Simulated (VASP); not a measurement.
# LiH4BrO2 (P-1) in VASP: single point with PBE

Aim: the single point of LiH4BrO2 with PBE.

All numbers are computed with VASP 6.6.1; they aren't measurements. Logs are shortened: lines on timing, memory, paths and dates and some standing lists are left out, and cuts for length are marked.

### 1 The cell of the first run

The typed cell holds 16 atoms: a = 5.300 Å, b = 6.397 Å, c = 6.406 Å, α = 63.69°, β = 82.04°, γ = 65.57°.

### 2 Single point, PBE

INCAR reads:

```
PREC = Accurate
ENCUT = 520
EDIFF = 1E-7
ISMEAR = -1
SIGMA = 0.02
LREAL = Auto
LASPH = True
NELM = 100
ALGO = Normal
ISIF = 2
LWAVE = False
LCHARG = False
GGA = PE
NBANDS = 40
```

KPOINTS reads:

```
regular mesh
0
Gamma
  5 4 4
```

POSCAR reads:

```
LiH4BrO2
1.0
    5.3001000000      0.0000000000      0.0000000000
    2.6459800000      5.8241200000      0.0000000000
    0.8866700000      2.7153300000      5.7339000000
Li H Br O
2 8 2 4
Direct
    0.3064018713      0.3853483894      0.4803294589
    0.6935981287      0.6146516106      0.5196705411
    1.0312238501      0.8617992848      0.2778502226
   -0.0312238501      0.1382007152      0.7221497774
    0.7965058181      0.3466190687      0.2816488497
    0.2034941819      0.6533809313      0.7183511503
    0.5848582313      0.6153231198      0.1314196163
    0.4151417687      0.3846768802      0.8685803837
    0.9265350745      0.7656335212      0.1342911759
    0.0734649255      0.2343664788      0.8657088241
    0.2492718304      0.1235761328      0.2284765723
    0.7507281696      0.8764238672      0.7715234277
    0.9842710272      0.7213065247      0.2938519734
    0.0157289728      0.2786934753      0.7061480266
    0.6168213517      0.4780276124      0.2900084671
    0.3831786483      0.5219723876      0.7099915329
```

Potentials or basis: VASP PAW PBE potentials, release 64 (Li_sv, H, Br, O).

Command:

```
$ cat potpaw_PBE.64/Li_sv/POTCAR potpaw_PBE.64/H/POTCAR potpaw_PBE.64/Br/POTCAR potpaw_PBE.64/O/POTCAR > POTCAR
$ mpirun -np 1 vasp_std > vasp.out
```

OUTCAR:

```text
PREC = Accurate
   ENCUT = 520
   EDIFF = 1E-7
   ISMEAR = -1
   LREAL = Auto
   LASPH = True
   NELM = 100
   ISIF = 2
   GGA = PE

 ion  position               nearest neighbor table
   1  0.306  0.385  0.480-  15 2.04  13 2.05  14 2.08  16 2.17
   2  0.694  0.615  0.520-  16 2.04  14 2.05  13 2.08  15 2.17
   3  0.031  0.862  0.278-  13 0.99
   4  0.969  0.138  0.722-  14 0.99
   5  0.797  0.347  0.282-  15 0.99
   6  0.203  0.653  0.718-  16 0.99
   7  0.585  0.615  0.131-  15 0.98
   8  0.415  0.385  0.869-  16 0.98
   9  0.927  0.766  0.134-  13 0.99
  10  0.073  0.234  0.866-  14 0.99
  11  0.249  0.124  0.228-
  12  0.751  0.876  0.772-
  13  0.984  0.721  0.294-   3 0.99   9 0.99   1 2.05   2 2.08
  14  0.016  0.279  0.706-   4 0.99  10 0.99   2 2.05   1 2.08
  15  0.617  0.478  0.290-   7 0.98   5 0.99   1 2.04   2 2.17
  16  0.383  0.522  0.710-   8 0.98   6 0.99   2 2.04   1 2.17

  LATTYP: Found a triclinic cell.
 ALAT       =     7.7284533112
 B/A-ratio  =     1.2436277571
 C/A-ratio  =     2.6716085062
 COS(alpha) =     0.0010039587
 COS(beta)  =     0.6538688988
 COS(gamma) =     0.7484108561

  Lattice vectors:

 A1 = (  -4.4134300000,   2.7153300000,   5.7339000000)
 A2 = (  -7.0594100000,  -3.1087900000,   5.7339000000)
 A3 = (   1.7652000000,  17.0789000000,  11.4678000000)

Analysis of symmetry for initial positions (statically):
=====================================================================
 Subroutine PRICEL returns:
 Original cell was already a primitive cell.

 Routine SETGRP: Setting up the symmetry group for a
 triclinic supercell.

 Subroutine GETGRP returns: Found  2 space group operations
 (whereof  2 operations were pure point group operations)
 out of a pool of  2 trial point group operations.

The static configuration has the point symmetry S_2 .

Analysis of symmetry for dynamics (positions and initial velocities):
=====================================================================
 Subroutine PRICEL returns:
 Original cell was already a primitive cell.

 Routine SETGRP: Setting up the symmetry group for a
 triclinic supercell.

 Subroutine GETGRP returns: Found  2 space group operations
 (whereof  2 operations were pure point group operations)
 out of a pool of  2 trial point group operations.

The dynamic configuration has the point symmetry S_2 .

 Subroutine INISYM returns: Found  2 space group operations
 (whereof  2 operations are pure point group operations),
 and found     1 'primitive' translations

----------------------------------------------------------------------------------------

                                     Primitive cell

  volume of cell :     176.9964

  direct lattice vectors                    reciprocal lattice vectors
     5.300100000  0.000000000  0.000000000     0.188675685 -0.085718029  0.011416255
     2.645980000  5.824120000  0.000000000     0.000000000  0.171699759 -0.081309668
     0.886670000  2.715330000  5.733900000     0.000000000  0.000000000  0.174401367

  length of vectors
     5.300100000  6.396998041  6.405997963     0.207548610  0.189979129  0.174401367

  position of ions in fractional coordinates (direct lattice)
     0.306401871  0.385348389  0.480329459
     0.693598129  0.614651611  0.519670541
     0.031223850  0.861799285  0.277850223
     0.968776150  0.138200715  0.722149777
     0.796505818  0.346619069  0.281648850
     0.203494182  0.653380931  0.718351150
[... 8 lines left out ...]
     0.616821352  0.478027612  0.290008467
     0.383178648  0.521972388  0.709991533

  ion indices of the primitive-cell ions
   primitive index   ion index
                 1           1
                 2           2
                 3           3
                 4           4
                 5           5
                 6           6
[... 8 lines left out ...]
                15          15
                16          16

----------------------------------------------------------------------------------------

 KPOINTS: regular mesh

Automatic generation of k-mesh.
 Grid dimensions read from file:
 generate k-points for:    5    4    4

 Generating k-lattice:

  Cartesian coordinates                     Fractional coordinates (reciprocal lattice)
     0.037735137 -0.017143606  0.002283251     0.200000000  0.000000000  0.000000000
     0.000000000  0.042924940 -0.020327417     0.000000000  0.250000000 -0.000000000
     0.000000000  0.000000000  0.043600342     0.000000000  0.000000000  0.250000000

  Length of vectors
     0.041509722  0.047494782  0.043600342

  Shift w.r.t. Gamma in fractional coordinates (k-lattice)
     0.000000000  0.000000000  0.000000000

 Subroutine IBZKPT returns following result:
 ===========================================

 Found     42 irreducible k-points:

 Following reciprocal coordinates:
            Coordinates               Weight
  0.000000  0.000000  0.000000      1.000000
  0.200000  0.000000  0.000000      2.000000
  0.400000  0.000000  0.000000      2.000000
  0.000000  0.250000  0.000000      2.000000
  0.200000  0.250000 -0.000000      2.000000
  0.400000  0.250000  0.000000      2.000000
[... 16 lines left out ...]
  0.200000  0.500000  0.250000      2.000000
  0.400000  0.500000  0.250000      2.000000
 [... further k-points ...]
   k-points           NKPTS =     42   k-points in BZ     NKDIM =     42   number of bands    NBANDS=     40
   number of dos      NEDOS =    301   number of ions     NIONS =     16
   total plane-waves  NPLWV =  92160
   dimension x,y,z NGX =    40 NGY =   48 NGZ =   48
   dimension x,y,z NGXF=    80 NGYF=   96 NGZF=   96
   ions per type =               2   8   2   4
   NGX,Y,Z   is equivalent  to a cutoff of  12.55, 12.47, 12.46 a.u.
   NGXF,Y,Z  is equivalent  to a cutoff of  25.09, 24.95, 24.91 a.u.
 SYSTEM =  unknown system
   PREC   = accura    normal or accurate (medium, high low for compatibility)
   ISTART =      0    job   : 0-new  1-cont  2-samecut
   ICHARG =      2    charge: 1-file 2-atom 10-const
   ISPIN  =      1    spin polarized calculation?
   LNONCOLLINEAR =      F non collinear calculations
   LSORBIT =      F    spin-orbit coupling
   LASPH  =      T    aspherical Exc in radial PAW
   ENCUT  =  520.0 eV  38.22 Ry    6.18 a.u.   9.85 11.89 11.91*2*pi/ulx,y,z
   NELM   =    100;   NELMIN=  2; NELMDL= -5     # of ELM steps
   EDIFF  = 0.1E-06   stopping-criterion for ELM
   LREAL  =      T    real-space projection
   EDIFFG = 0.1E-05   stopping-criterion for IOM
   NSW    =      0    number of steps for IOM
   IBRION =     -1    ionic relax: 0-MD 1-quasi-New 2-CG
   NFREE  =      0    steps in history (QN), initial steepest desc. (CG)
   ISIF   =      2    stress and relaxation
   ISYM   =      2    0-nonsym 1-usesym 2-fastsym
   POTIM  = 0.5000    time-step for ionic-motion
   TEBEG  =    0.0;   TEEND  =   0.0 temperature during run
   PSTRESS=    0.0 pullay stress
   NELECT =      52.0000    total number of electrons
   NUPDOWN=      -1.0000    fix difference up-down
   EMIN   =  10.00;   EMAX   =-10.00  energy-range for DOS
   EFERMI =   0.00;   METHOD = LEGACY
   ISMEAR =    -1;   SIGMA  =   0.02  broadening in eV -4-tet -1-fermi 0-gaus
   EFERMI_NEDOS =   21; number of points for ismear=-14 and -15
   IALGO  =     38    algorithm
   IMIX   =      4    mixing-type and parameters
     AMIX     =   0.40;   BMIX     =  1.00
     AMIX_MAG =   1.60;   BMIX_MAG =  1.00
  volume/ion in A,a.u.               =      11.06        74.65
  Fermi-wavevector in a.u.,A,eV,Ry     =   1.088315  2.056616 16.115130  1.184429
  Thomas-Fermi vector in A             =   2.224493
   LORBIT       =      0    0 simple, 1 ext, 2 COOP (PROOUT), +10 PAW based schemes
   GGA     = PE    functional components
   LHFCALC =     F    Hartree Fock is set to
   AEXX    =    0.0000 exact exchange contribution
   IVDW    =     0    specifies the selected vdW correction
   LEPSILON=     F    determine dielectric tensor
   LRPA    =     F    only Hartree local field effects (RPA)
 non-spin polarized calculation
  energy-cutoff  :      520.00
  volume of cell :      177.00
 maximum number of plane-waves:      4791
   NGX = 19   NGY = 23   NGZ = 23

 number of electron      52.0000004 magnetization

 Free energy of the ion-electron system (eV)
  ---------------------------------------------------
  ext. energy  EPLUGINS =         0.00000000
  ---------------------------------------------------
  free energy    TOTEN  =       -72.98570002 eV

  energy without entropy =      -72.98570002  energy(sigma->0) =      -72.98570002

 E-fermi :  -0.6715     XC(G=0):  -8.1180

 val. band max:       -1.0732654072   @ k =   0.0000   0.0000   0.0000
 cond. band min:       3.4295654425   @ k =   0.0000   0.0000   0.0000
 fundamental gap:      4.5028308498
 Fermi energy:        -0.6714681390

 k-point     1 :       0.0000    0.0000    0.0000
  band No.  band energies     occupation
      1     -44.1403      2.00000
      2     -44.1311      2.00000
      3     -20.7511      2.00000
      4     -20.5776      2.00000
      5     -20.4536      2.00000
      6     -20.4242      2.00000
[... 30 lines left out ...]
     37       9.2326      0.00000
     38       9.5456      0.00000

 k-point     2 :       0.2000    0.0000    0.0000
  band No.  band energies     occupation
      1     -44.1395      2.00000
      2     -44.1320      2.00000
      3     -20.7288      2.00000
      4     -20.5719      2.00000
      5     -20.4796      2.00000
      6     -20.4263      2.00000
[... 30 lines left out ...]
     37       9.0854      0.00000
     38       9.5383      0.00000
[... 859 lines left out ...]
     37       9.4541      0.00000
     38       9.5628      0.00000

 k-point    24 :       0.4000    0.5000    0.2500
  band No.  band energies     occupation
      1     -44.1373      2.00000
      2     -44.1342      2.00000
      3     -20.6549      2.00000
      4     -20.5955      2.00000
      5     -20.4800      2.00000
      6     -20.4765      2.00000
[... 30 lines left out ...]
     37       9.2169      0.00000
     38       9.5683      0.00000

 [... further k-points ...]

 [bands above 38 left out]

------------------------ aborting loop because EDIFF is reached ----------------------------------------

  FORCE on cell =-STRESS in cart. coord.  units (eV):
  Direction    XX          YY          ZZ          XY          YZ          ZX
  --------------------------------------------------------------------------------------
  -------------------------------------------------------------------------------------
  Total        0.8481061      1.5117626      1.0010830     -0.0853399     -0.0987040      0.2538823
  in kB        7.6770837     13.6845241      9.0618359     -0.7724999     -0.8934717      2.2981507
  external PRESSURE =      10.1411479 kB  Pullay stress =       0.0000000 kB

 VOLUME and BASIS-vectors are now :
 -----------------------------------------------------------------------------
  energy-cutoff  :      520.00
  volume of cell :      177.00
      direct lattice vectors                 reciprocal lattice vectors
     5.300100000  0.000000000  0.000000000     0.188675685 -0.085718029  0.011416255
     2.645980000  5.824120000  0.000000000     0.000000000  0.171699759 -0.081309668
     0.886670000  2.715330000  5.733900000     0.000000000  0.000000000  0.174401367

 POSITION                                       TOTAL-FORCE (eV/Angst)
 -----------------------------------------------------------------------------------
      3.06948      3.54857      2.75416         0.002595      0.015437      0.000908
      5.76327      4.99088      2.97974        -0.002595     -0.015437     -0.000908
      2.69215      5.77368      1.59317         0.056441      0.064483      0.026389
      6.14060      2.76577      4.14073        -0.056441     -0.064483     -0.026389
      5.38844      2.78352      1.61495         0.045225     -0.075483      0.029441
      3.44431      5.75593      4.11895        -0.045225      0.075483     -0.029441
[... 8 lines left out ...]
      4.79121      3.57156      1.66288        -0.032775      0.017423      0.044428
      4.04154      4.96789      4.07102         0.032775     -0.017423     -0.044428
 -----------------------------------------------------------------------------------
    total drift:                               -0.000000     -0.000000     -0.000000

  FREE ENERGIE OF THE ION-ELECTRON SYSTEM (eV)
  ---------------------------------------------------
  free  energy   TOTEN  =       -72.9857000199 eV

  energy  without entropy=      -72.9857000199  energy(sigma->0) =      -72.98570002
```

Run time: 6.7 min. Hardware: 1 thread of Intel Xeon Platinum 8488C (Sapphire Rapids), shared host; peak memory 0.39 GiB.

Results:

* Free energy: -72.9857 eV
* Largest force: 0.099 eV/Å
* Band gap on the k mesh: 4.50 eV, direct

Forces on the atoms (eV/Å):
```
Li   0.003  0.015  0.001
Li  -0.003 -0.015 -0.001
H    0.056  0.064  0.026
H   -0.056 -0.064 -0.026
H    0.045 -0.075  0.029
H   -0.045  0.075 -0.029
H   -0.013  0.062 -0.077
H    0.013 -0.062  0.077
H   -0.047 -0.040 -0.069
H    0.047  0.040  0.069
Br   0.008  0.005 -0.004
Br  -0.008 -0.005  0.004
O   -0.008 -0.026  0.044
O    0.008  0.026 -0.044
O   -0.033  0.017  0.044
O    0.033 -0.017 -0.044
```

Caveat: the cutoff is under 1.25 times the usual one of these potentials, so pressure, stress and relaxed cells hold a basis-set (Pulay) error. As with any semilocal functional, this PBE gap is likely too small.
